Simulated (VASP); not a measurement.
Crystal: Si3N4.

```
Si N
1.0
     7.60440    0.00000    0.00000
    -3.80220    6.58560    0.00000
     0.00000    0.00000    2.90630
Si N
6 8
Direct
  0.76848 0.17456 0.25000
  0.59392 0.76848 0.75000
  0.82544 0.59392 0.25000
  0.23152 0.82544 0.75000
  0.40608 0.23152 0.25000
  0.17456 0.40608 0.75000
  0.03050 0.33024 0.25000
  0.70026 0.03050 0.75000
  0.66976 0.70026 0.25000
  0.96950 0.66976 0.75000
  0.29974 0.96950 0.25000
  0.33024 0.29974 0.75000
  0.66667 0.33333 0.25000
  0.33333 0.66667 0.75000
```

| Item | Value |
| --- | --- |
| Program | VASP 6.6.1 |
| Task | relaxation of cell and atoms |
| Functional | PBEsol |
| Potentials or basis | VASP PAW PBE potentials, release 64 (Si, N) |
| Cutoff | 600 eV |
| k mesh | 6 × 6 × 2 |
| Occupations | fermi-dirac, width 0.02 eV |
| Spin | no spin polarisation |

At the start: pressure 2.6 GPa; volume 10.40 Å³/atom.

**Question.** Where does the relaxation end?

**Answer.** Over 17 steps the energy falls by 11.5 meV/atom and the volume is 10.49 Å³/atom (+0.9 %); space group P6_3/m (No. 176, to 0.1 Å) before and after.

Step by step:
```csv
step,energy change (eV),largest force (eV/Å),pressure (GPa),volume (Å³)
1,0.0000,0.3536,2.61,145.55
2,-0.1097,0.2844,-4.03,149.08
3,-0.1337,0.2285,-2.11,148.01
4,-0.1476,0.2044,1.37,145.78
5,-0.1534,0.1431,0.12,146.56
6,-0.1571,0.0967,0.35,146.45
7,-0.1572,0.1048,0.38,146.43
8,-0.1596,0.0511,0.10,146.61
9,-0.1599,0.0340,-0.05,146.70
10,-0.1602,0.0324,0.01,146.68
11,-0.1605,0.0392,0.14,146.63
12,-0.1604,0.0736,0.40,146.52
13,-0.1606,0.0491,0.23,146.59
14,-0.1608,0.0443,0.20,146.61
15,-0.1611,0.0305,0.12,146.67
16,-0.1614,0.0184,-0.04,146.80
17,-0.1614,0.0082,-0.03,146.79
```

Final structure:
```yaml
crystal:
  lattice:
    - [7.54397, 0.00000, 0.00000]
    - [-3.77199, 6.53327, 0.00000]
    - [0.00000, 0.00000, 2.97838]
  atoms:
    - { symbol: Si, position: [0.76954, 0.17370, 0.25000] }
    - { symbol: Si, position: [0.59584, 0.76954, 0.75000] }
    - { symbol: Si, position: [0.82630, 0.59584, 0.25000] }
    - { symbol: Si, position: [0.23046, 0.82630, 0.75000] }
    - { symbol: Si, position: [0.40416, 0.23046, 0.25000] }
    - { symbol: Si, position: [0.17370, 0.40416, 0.75000] }
    - { symbol: N, position: [0.03460, 0.32956, 0.25000] }
    - { symbol: N, position: [0.70504, 0.03460, 0.75000] }
    - { symbol: N, position: [0.67044, 0.70504, 0.25000] }
    - { symbol: N, position: [0.96540, 0.67044, 0.75000] }
    - { symbol: N, position: [0.29496, 0.96540, 0.25000] }
    - { symbol: N, position: [0.32956, 0.29496, 0.75000] }
    - { symbol: N, position: [0.66667, 0.33333, 0.25000] }
    - { symbol: N, position: [0.33333, 0.66667, 0.75000] }
```

Caveat: the k points lie up to 1.05 Å⁻¹ apart in the final cell; the PAW data sets were made with another functional, which shifts forces and pressure a little.

Time and hardware: the PBEsol cell relaxation behind this (14 atoms in its input) needed 22 min of wall time on one MPI rank of virtual AMD Turin. Launch command: `mpirun -np 1 vasp_std > vasp.out`. The host was shared, so the time is rough.
